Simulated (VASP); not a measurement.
# ZnS in VASP: a series of runs

Runs on ZnS. Level: PBE+D3(BJ). Tasks: single point.

All numbers are computed with VASP 6.6.1; they aren't measurements. Logs are shortened: lines on timing, memory, paths and dates and some standing lists are left out, and cuts for length are marked.

## Step 1: The cell of the first run

The cell holds a slab with vacuum, 4 atoms: a = 3.946 Å, b = 3.946 Å, c = 30.000 Å, α = 90.00°, β = 90.00°, γ = 90.00°.

## Step 2: Single point, PBE+D3(BJ)

INCAR reads:

```
ALGO     = Normal         # electronic algorithm
DIPOL    = 0.5 0.5 0.500
EDIFF    = 1E-6           # SCF threshold, eV
ENCUT    = 400            # plane-wave cutoff, eV
GGA      = PE             # functional
GGA_COMPAT= F            
IDIPOL   = 3            
ISIF     = 2              # what is computed and relaxed
ISMEAR   = 0              # smearing method
IVDW     = 12             # dispersion correction
LASPH    = T              # aspherical terms in the spheres
LCHARG   = F              # write CHGCAR
LDIPOL   = T            
LREAL    = F              # projectors in reciprocal space
LWAVE    = F              # write WAVECAR
NBANDS   = 26             # bands
NELM     = 120            # most SCF steps
NELMDL   = -8           
PREC     = Accurate       # precision mode
SIGMA    = 0.02           # smearing width, eV
```

KPOINTS reads:

```
k-points
0
Gamma
  6 6 1
```

POSCAR reads:

```
ZnS
1.0
    3.9455189663      0.0000000000      0.0000000000
    0.0000000000      3.9455189663      0.0000000000
    0.0000000000      0.0000000000     30.0000000000
Zn S
2 2
Direct
    0.0000000000      0.0000000000      0.5000000000
    0.5000000000      0.5000000000      0.5000000000
    0.0000000000      0.5000000000      0.5453403914
    0.5000000000      0.0000000000      0.4546596086
```

Potentials or basis: VASP PAW PBE potentials, release 64 (Zn, S).

The run is started by

```bash
$ cat potpaw_PBE.64/Zn/POTCAR potpaw_PBE.64/S/POTCAR > POTCAR
$ mpirun -np 1 vasp_std > vasp.out
```

OUTCAR:

```text
EDIFF = 1E-6
   ENCUT = 400
   GGA = PE
   ISIF = 2
   ISMEAR = 0
   IVDW = 12
   LASPH = T
   LREAL = F
   NELM = 120
   NELMDL = -8
   PREC = Accurate
 IVDW          = 12

 ion  position               nearest neighbor table
   1  0.000  0.000  0.500-   3 2.40   4 2.40   3 2.40   4 2.40   2 2.79   2 2.79   2 2.79   2 2.79

   2  0.500  0.500  0.500-   3 2.40   4 2.40   4 2.40   3 2.40   1 2.79   1 2.79   1 2.79   1 2.79

   3  0.000  0.500  0.545-   1 2.40   2 2.40   1 2.40   2 2.40
   4  0.500  0.000  0.455-   1 2.40   2 2.40   2 2.40   1 2.40

  LATTYP: Found a simple tetragonal cell.
 ALAT       =     3.9455189663
 C/A-ratio  =     7.6035624860

  Lattice vectors:

 A1 = (   3.9455189663,   0.0000000000,   0.0000000000)
 A2 = (   0.0000000000,   3.9455189663,   0.0000000000)
 A3 = (   0.0000000000,   0.0000000000,  30.0000000000)

Analysis of symmetry for initial positions (statically):
=====================================================================
 Subroutine PRICEL returns:
 Original cell was already a primitive cell.

 Routine SETGRP: Setting up the symmetry group for a
 simple tetragonal supercell.

 Subroutine GETGRP returns: Found 16 space group operations
 (whereof  8 operations were pure point group operations)
 out of a pool of 16 trial point group operations.

The static configuration has the point symmetry D_2d.
 The point group associated with its full space group is D_4h.

Analysis of symmetry for dynamics (positions and initial velocities):
=====================================================================
 Subroutine PRICEL returns:
 Original cell was already a primitive cell.

 Routine SETGRP: Setting up the symmetry group for a
 simple tetragonal supercell.

 Subroutine GETGRP returns: Found 16 space group operations
 (whereof  8 operations were pure point group operations)
 out of a pool of 16 trial point group operations.

The dynamic configuration has the point symmetry D_2d.
 The point group associated with its full space group is D_4h.

 Subroutine INISYM returns: Found 16 space group operations
 (whereof  8 operations are pure point group operations),
 and found     1 'primitive' translations

----------------------------------------------------------------------------------------

                                     Primitive cell

  volume of cell :     467.0136

  direct lattice vectors                    reciprocal lattice vectors
     3.945518966  0.000000000  0.000000000     0.253452083  0.000000000  0.000000000
     0.000000000  3.945518966  0.000000000     0.000000000  0.253452083  0.000000000
     0.000000000  0.000000000 30.000000000     0.000000000  0.000000000  0.033333333

  length of vectors
     3.945518966  3.945518966 30.000000000     0.253452083  0.253452083  0.033333333

  position of ions in fractional coordinates (direct lattice)
     0.000000000  0.000000000  0.500000000
     0.500000000  0.500000000  0.500000000
     0.000000000  0.500000000  0.545340391
     0.500000000  0.000000000  0.454659609

  ion indices of the primitive-cell ions
   primitive index   ion index
                 1           1
                 2           2
                 3           3
                 4           4

----------------------------------------------------------------------------------------

 KPOINTS: k-points

Automatic generation of k-mesh.
 Grid dimensions read from file:
 generate k-points for:    6    6    1

 Generating k-lattice:

  Cartesian coordinates                     Fractional coordinates (reciprocal lattice)
     0.042242014  0.000000000  0.000000000     0.166666667  0.000000000  0.000000000
     0.000000000  0.042242014  0.000000000     0.000000000  0.166666667  0.000000000
     0.000000000  0.000000000  0.033333333     0.000000000  0.000000000  1.000000000

  Length of vectors
     0.042242014  0.042242014  0.033333333

  Shift w.r.t. Gamma in fractional coordinates (k-lattice)
     0.000000000  0.000000000  0.000000000

 Subroutine IBZKPT returns following result:
 ===========================================

 Found     10 irreducible k-points:

 Following reciprocal coordinates:
            Coordinates               Weight
  0.000000  0.000000  0.000000      1.000000
  0.166667  0.000000  0.000000      4.000000
  0.333333  0.000000  0.000000      4.000000
  0.500000  0.000000  0.000000      2.000000
  0.166667  0.166667  0.000000      4.000000
  0.333333  0.166667  0.000000      8.000000
  0.500000  0.166667  0.000000      4.000000
  0.333333  0.333333  0.000000      4.000000
  0.500000  0.333333  0.000000      4.000000
  0.500000  0.500000  0.000000      1.000000
   k-points           NKPTS =     10   k-points in BZ     NKDIM =     10   number of bands    NBANDS=     26
   number of dos      NEDOS =    301   number of ions     NIONS =      4
   total plane-waves  NPLWV = 153664
   dimension x,y,z NGX =    28 NGY =   28 NGZ =  196
   dimension x,y,z NGXF=    56 NGYF=   56 NGZF=  392
   ions per type =               2   2
   NGX,Y,Z   is equivalent  to a cutoff of  11.80, 11.80, 10.86 a.u.
   NGXF,Y,Z  is equivalent  to a cutoff of  23.60, 23.60, 21.72 a.u.
 SYSTEM =  unknown system
   PREC   = accura    normal or accurate (medium, high low for compatibility)
   ISTART =      0    job   : 0-new  1-cont  2-samecut
   ICHARG =      2    charge: 1-file 2-atom 10-const
   ISPIN  =      1    spin polarized calculation?
   LNONCOLLINEAR =      F non collinear calculations
   LSORBIT =      F    spin-orbit coupling
   LASPH  =      T    aspherical Exc in radial PAW
   ENCUT  =  400.0 eV  29.40 Ry    5.42 a.u.   6.43  6.43 48.92*2*pi/ulx,y,z
   NELM   =    120;   NELMIN=  2; NELMDL= -8     # of ELM steps
   EDIFF  = 0.1E-05   stopping-criterion for ELM
   LREAL  =      F    real-space projection
   EDIFFG = 0.1E-04   stopping-criterion for IOM
   NSW    =      0    number of steps for IOM
   IBRION =     -1    ionic relax: 0-MD 1-quasi-New 2-CG
   NFREE  =      0    steps in history (QN), initial steepest desc. (CG)
   ISIF   =      2    stress and relaxation
   ISYM   =      2    0-nonsym 1-usesym 2-fastsym
   POTIM  = 0.5000    time-step for ionic-motion
   TEBEG  =    0.0;   TEEND  =   0.0 temperature during run
   PSTRESS=    0.0 pullay stress
   NELECT =      36.0000    total number of electrons
   NUPDOWN=      -1.0000    fix difference up-down
   EMIN   =  10.00;   EMAX   =-10.00  energy-range for DOS
   EFERMI =   0.00;   METHOD = LEGACY
   ISMEAR =     0;   SIGMA  =   0.02  broadening in eV -4-tet -1-fermi 0-gaus
   EFERMI_NEDOS =   21; number of points for ismear=-14 and -15
   IALGO  =     38    algorithm
   IMIX   =      4    mixing-type and parameters
     AMIX     =   0.40;   BMIX     =  1.00
     AMIX_MAG =   1.60;   BMIX_MAG =  1.00
  volume/ion in A,a.u.               =     116.75       787.89
  Fermi-wavevector in a.u.,A,eV,Ry     =   0.696732  1.316633  6.604753  0.485436
  Thomas-Fermi vector in A             =   1.779864
   LORBIT       =      0    0 simple, 1 ext, 2 COOP (PROOUT), +10 PAW based schemes
   GGA     = PE    functional components
   LHFCALC =     F    Hartree Fock is set to
   AEXX    =    0.0000 exact exchange contribution
   IVDW    =    12    specifies the selected vdW correction
   LEPSILON=     F    determine dielectric tensor
   LRPA    =     F    only Hartree local field effects (RPA)
 non-spin polarized calculation
 Gauss-broadening in eV      SIGMA  =   0.02
  energy-cutoff  :      400.00
  volume of cell :      467.01
 maximum number of plane-waves:      8520
 NGX is ok and might be reduce to    28
   NGX = 13   NGY = 13   NGZ = 97

 number of electron      36.0000035 magnetization

 dipolmoment           0.000000      0.000000     -0.000000 electrons x Angstroem

 Free energy of the ion-electron system (eV)
  ---------------------------------------------------
  ext. energy  EPLUGINS =         0.00000000
  ---------------------------------------------------
  free energy    TOTEN  =       -12.75282099 eV

  energy without entropy =      -12.75282099  energy(sigma->0) =      -12.75282099

 E-fermi :  -5.0445     XC(G=0):  -1.9993

 val. band max:       -5.1577118245   @ k =   0.0000   0.0000   0.0000
 cond. band min:      -2.2308678937   @ k =   0.0000   0.0000   0.0000
 fundamental gap:      2.9268439308
 Fermi energy:        -5.0444519147

 k-point     1 :       0.0000    0.0000    0.0000
  band No.  band energies     occupation
      1     -17.8274      2.00000
      2     -16.7855      2.00000
      3     -11.5912      2.00000
      4     -11.5370      2.00000
      5     -11.5314      2.00000
      6     -11.5314      2.00000
[... 18 lines left out ...]
     25       1.4976      0.00000
     26       1.7900      0.00000

 k-point     2 :       0.1667    0.0000    0.0000
  band No.  band energies     occupation
      1     -17.6991      2.00000
      2     -16.7792      2.00000
      3     -11.5903      2.00000
      4     -11.5545      2.00000
      5     -11.4505      2.00000
      6     -11.4287      2.00000
[... 18 lines left out ...]
     25       1.7625      0.00000
     26       1.8063      0.00000

 k-point     3 :       0.3333    0.0000    0.0000
  band No.  band energies     occupation
      1     -17.3744      2.00000
      2     -16.8203      2.00000
      3     -11.5175      2.00000
      4     -11.4380      2.00000
      5     -11.3124      2.00000
      6     -11.2889      2.00000
[... 166 lines left out ...]
 k-point     9 :       0.5000    0.3333    0.0000
  band No.  band energies     occupation
      1     -16.7983      2.00000
      2     -16.7983      2.00000
      3     -11.7014      2.00000
      4     -11.7014      2.00000
      5     -11.2081      2.00000
      6     -11.2081      2.00000
[... 18 lines left out ...]
     25       4.0831      0.00000
     26       4.0831      0.00000

 k-point    10 :       0.5000    0.5000    0.0000
  band No.  band energies     occupation
      1     -16.7172      2.00000
      2     -16.7172      2.00000
      3     -11.7786      2.00000
      4     -11.7786      2.00000
      5     -11.1728      2.00000
      6     -11.1728      2.00000
[... 18 lines left out ...]
     25       4.5759      0.00000
     26       4.5759      0.00000

------------------------ aborting loop because EDIFF is reached ----------------------------------------

 vacuum level on the upper side and lower side of the slab       (xc-potential included)        -0.091        -0.091

 Edisp (eV)   -0.79040

 E8    (eV) :    -0.3299

  FORCE on cell =-STRESS in cart. coord.  units (eV):
  Direction    XX          YY          ZZ          XY          YZ          ZX
  --------------------------------------------------------------------------------------
  -------------------------------------------------------------------------------------
  Total      -0.07277    -0.07277    -0.05419     0.00000     0.00000     0.00000
  in kB      -0.24964    -0.24964    -0.18591     0.00000     0.00000     0.00000
  external pressure =       -0.23 kB  Pullay stress =        0.00 kB

 VOLUME and BASIS-vectors are now :
 -----------------------------------------------------------------------------
  energy-cutoff  :      400.00
  volume of cell :      467.01
      direct lattice vectors                 reciprocal lattice vectors
     3.945518966  0.000000000  0.000000000     0.253452083  0.000000000  0.000000000
     0.000000000  3.945518966  0.000000000     0.000000000  0.253452083  0.000000000
     0.000000000  0.000000000 30.000000000     0.000000000  0.000000000  0.033333333

 POSITION                                       TOTAL-FORCE (eV/Angst)
 -----------------------------------------------------------------------------------
      0.00000      0.00000     15.00000        -0.000000      0.000000      0.000000
      1.97276      1.97276     15.00000         0.000000      0.000000      0.000000
      0.00000      1.97276     16.36021         0.000000      0.000000      0.027897
      1.97276      0.00000     13.63979         0.000000      0.000000     -0.027897
 -----------------------------------------------------------------------------------
    total drift:                                0.000000      0.000000      0.000000

  FREE ENERGIE OF THE ION-ELECTRON SYSTEM (eV)
  ---------------------------------------------------
  free  energy   TOTEN  =       -13.5432180871 eV

  energy  without entropy=      -13.5432180871  energy(sigma->0) =      -13.54321809

 vacuum level on the upper side and lower side of the slab         1.304         1.304
```

Wall time 2.1 min (1 thread of Intel Xeon (Emerald Rapids), shared host); peak memory 0.42 GiB.

What came out:

* Free energy: -13.5432 eV
* Largest force: 0.028 eV/Å
* Band gap on the k mesh: 2.93 eV
* Dispersion energy per atom: -0.198 eV

Forces in eV/Å, atoms in the order of the input:
```
Zn   0.000  0.000  0.000
Zn   0.000  0.000  0.000
S    0.000  0.000  0.028
S    0.000  0.000 -0.028
```

## Step 3: Single point, PBE+D3(BJ)

This run uses another cell than the first one.

INCAR reads:

```
SYSTEM = ZnS
  ALGO = Normal
  DIPOL = 0.5 0.5 0.500
  EDIFF = 1E-6
  ENCUT = 400
  GGA = PE
  GGA_COMPAT = .FALSE.
  IDIPOL = 3
  ISIF = 2
  ISMEAR = 0
  IVDW = 12
  LASPH = .TRUE.
  LCHARG = .TRUE.
  LDIPOL = .TRUE.
  LELF = .TRUE.
  LREAL = .FALSE.
  LVACPOTAV = .TRUE.
  LVHAR = .TRUE.
  LWAVE = .FALSE.
  NBANDS = 26
  NELM = 120
  NELMDL = -8
  PREC = Accurate
  SIGMA = 0.1
```

KPOINTS reads:

```
k-points
0
G
  6 6 1
  0 0 0
```

POSCAR reads:

```
ZnS
1.0
    3.5344000000      0.0000000000      0.0000000000
    0.0000000000      3.5344000000      0.0000000000
    0.0000000000      0.0000000000     30.0000000000
Zn S
2 2
Direct
    0.0000000000      0.0000000000      0.5000000000
    0.5000000000      0.5000000000      0.5000000000
    0.0000000000      0.5000000000      0.5441800000
    0.5000000000      0.0000000000      0.4558200000
```

Potentials or basis: VASP PAW PBE potentials, release 64 (Zn, S).

The run is started by

```bash
$ cat potpaw_PBE.64/Zn/POTCAR potpaw_PBE.64/S/POTCAR > POTCAR
$ mpirun -np 1 vasp_std > vasp.out
```

Run time: 1.7 min. Hardware: 1 thread of Intel Xeon 8481C, shared host; peak memory 0.35 GiB.

Results (log left out):

| Item | Value |
| --- | --- |
| Free energy | -12.0637 eV |
| Largest force | 3.639 eV/Å |
| Band gap on the k mesh | 3.58 eV |
| Dispersion energy per atom | -0.255 eV |

Forces on the atoms (eV/Å):
```
Zn   0.000  0.000  0.000
Zn   0.000  0.000  0.000
S    0.000  0.000  3.639
S    0.000  0.000 -3.639
```

Levels at points of the mesh, in eV from the valence-band top:
| k point | band 15 | band 16 | band 17 | band 18 | band 19 | band 20 | band 21 | band 22 |
| --- | --- | --- | --- | --- | --- | --- | --- | --- |
| (0.00, 0.00, 0.00) | -2.97 | -0.93 | 0.00 | 0.00 | 3.58 | 3.60 | 3.74 | 5.60 |
| (0.50, 0.00, 0.00) | -1.58 | -1.58 | -0.84 | -0.84 | 4.46 | 4.46 | 6.23 | 6.23 |
| (0.50, 0.50, 0.00) | -3.37 | -3.37 | -3.29 | -3.29 | 4.19 | 4.19 | 5.33 | 5.33 |
